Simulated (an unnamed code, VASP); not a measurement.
Two plane-wave programs on Te2Mo

File INCAR:

```
SYSTEM = Te2Mo
ALGO = Normal ; DIPOL = 0.5 0.5 0.424
EDIFF = 1E-6 ; ENCUT = 400
GGA = PS ; GGA_COMPAT = .False.
IDIPOL = 3 ; ISIF = 2
ISMEAR = 0 ; IVDW = 13
LASPH = .True. ; LCHARG = .False.
LDIPOL = .True. ; LREAL = .False.
LWAVE = .False. ; NBANDS = 20
NELM = 120 ; NELMDL = -8
PREC = Accurate ; SIGMA = 0.04
```

File KPOINTS:

```
k-points
0
Gamma
  12 12 1
  0 0 0
```

The input POSCAR:

```
Te2Mo
1.0
    3.4622449028      0.0000000000      0.0000000000
   -1.7311224514      2.9983920399      0.0000000000
    0.0000000000      0.0000000000     21.8200000000
Te Mo
2 1
Direct
    0.6666666667      0.3333333333      0.3413709370
    0.6666666667      0.3333333333      0.5073489976
    0.3333333333      0.6666666667      0.4243357130
```

Input for the unnamed code:

```yaml
crystal:
  lattice:
    - [3.4622449028, 0.0, 0.0]
    - [-1.7311224514, 2.9983920399, 0.0]
    - [0.0, 0.0, 21.82]
  atoms:
    - { symbol: Te, position: [0.6666666667, 0.3333333333, 0.341370937] }
    - { symbol: Mo, position: [0.3333333333, 0.6666666667, 0.424335713] }
    - { symbol: Te, position: [0.6666666667, 0.3333333333, 0.5073489976] }
basis:
  ecutwfc: 420
kpoints:
  mp_grid: { grid: [12, 12, 1] }
hamiltonian:
  xc: pbesol
  dispersion: d4
  pseudopotentials: { kind: paw, paw: { folder: soft_1 } }
scf:
  occupations: { method: gaussian, width: 0.04 }
  n_extra_bands: 7
  max_iter: 160
output:
  forces: true
  eigenvalues: true
  write_density: true
  write_potential: true
  elf: true
  volumetric_format: npy
efield:
  axis: 3
  dipole_correction: true
```

Alike in both runs: task single point; functional PBEsol; dispersion D4; k mesh 12 × 12 × 1; occupations gaussian, width 0.04 eV; no spin polarisation.

|  | VASP | unnamed code |
| --- | --- | --- |
| version | VASP 6.6.1 | unnamed code |
| potentials or method | VASP PAW PBE potentials, release 64 (Te, Mo_sv) | scalar-relativistic, plane waves, PAW |
| plane-wave cutoff (eV) | 400 | 420 |
| valence electrons in the cell | 26 | 46 |

The unnamed code gave:

| Property | Result |
| --- | --- |
| gap on the k mesh at the Fermi level (eV) | 1.28 |
| least direct gap on the mesh (eV) | 1.28 |
| rms of the force components (eV/Å) | 0.006 |

Q: What did VASP give for the same quantities?

A: gap on the k mesh at the Fermi level (eV): 1.27; least direct gap on the mesh (eV): 1.27; rms of the force components (eV/Å): 0.012.

VASP's potentials were made for PBE, not for PBEsol, and the unnamed code warns of the same on its side. VASP's potentials hold 26 valence electrons a cell and the unnamed code's 46, so a difference there can come from the potentials and not from the codes. The unnamed code's warnings: xc potential rough in thin density.

Spin-orbit coupling is off throughout.

How long it took:

|  | unnamed code | VASP |
| --- | --- | --- |
| wall time | 8.4 s | not given |
| run on | 2 threads | 1 core |
| processor | Arm Neoverse V2 | Intel Xeon 8259CL |
| launch command | `dft run input.yaml --threads 2 --pin off --max-ram 5120MiB --backend cpu --events-out ev --progress --plain --runs-dir out` | `mpirun -np 1 vasp_std > vasp.out` |

Each time is that of a single run on a shared host, so it is rough. A run may also have computed things that aren't shown. The unnamed code was a development build.
